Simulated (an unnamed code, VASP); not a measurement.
# Si: VASP beside the unnamed code

INCAR

```
PREC = Accurate
ENCUT = 520
EDIFF = 1E-8
ISMEAR = -1
SIGMA = 0.05
LREAL = False
LASPH = True
NELM = 100
ALGO = Normal
ISIF = 2
LWAVE = False
LCHARG = False
GGA = PE
LEFG = True
NBANDS = 11
```

File KPOINTS:

```
Automatic mesh
0
Gamma
  16 16 16
```

File POSCAR:

```
Si
1.0
   -2.2050483307      2.3201496985      1.2489722886
    2.2050483307     -2.3201496985      1.2489722886
    2.2050483307      2.3201496985     -1.2489722886
Si
2
Direct
    0.8070000000      0.5570000000      0.2500000000
    0.1930000000      0.4430000000      0.7500000000
```

Input for the unnamed code:

```yaml
crystal:
  lattice:
    - [-2.2050483307, 2.3201496985, 1.2489722886]
    - [2.2050483307, -2.3201496985, 1.2489722886]
    - [2.2050483307, 2.3201496985, -1.2489722886]
  atoms:
    - { symbol: Si, position: [0.807, 0.557, 0.25] }
    - { symbol: Si, position: [0.193, 0.443, 0.75] }
kpoints:
  mp_grid: { grid: [16, 16, 16] }
scf:
  occupations: { method: fermi_dirac, width: 0.05 }
hamiltonian:
  xc: pbe
  pseudopotentials: { kind: all_electron, datasets: crystal }
output:
  forces: true
  stress: true
  eigenvalues: true
  efg: { contact_densities: true }
```

Change from the starting cell: volume scaled by 0.94, crystal datasets.

Alike in both runs: task electric field gradients; functional PBE; k mesh 16 × 16 × 16; occupations fermi-dirac, width 0.05 eV; no spin polarisation.

|  | VASP | unnamed code |
| --- | --- | --- |
| version | VASP 6.6.1 | unnamed code |
| potentials or method | VASP PAW PBE potentials, release 64 (Si), cutoff 520 eV | all-electron PAW with datasets made for the crystal, scalar-relativistic |

```tsv
	VASP	unnamed code	unnamed code less VASP
pressure (GPa)	27.8	27.9	+0.07
traceless stress, the component that is largest in VASP (GPa)	2.99	2.98	-0.014
rms of the force components (eV/Å)	0.037	0.039	+0.0020
size of Vzz on the site where it differs most (V/Å²)	27.8	27.3	-0.49
```

Atom by atom the forces differ by 0.002 eV/Å (rms over components). The unnamed code ran all-electron here, and VASP with PAW potentials.

Time and hardware:

|  | VASP | unnamed code |
| --- | --- | --- |
| wall time | not given | 20 s |
| run on | 1 core | 1 thread |
| processor | Intel Xeon 8259CL | Arm Neoverse V1 |
| launch command | `mpirun -np 1 vasp_std > vasp.out` | `dft run input.yaml --threads 1 --pin off --max-ram 3072MiB --backend cpu --events-out ev --progress --plain --runs-dir out` |

Each run was timed once on a shared host, so it is rough. A time includes anything else that the run computed. The unnamed code was a development build. These times show the scale of the cost.
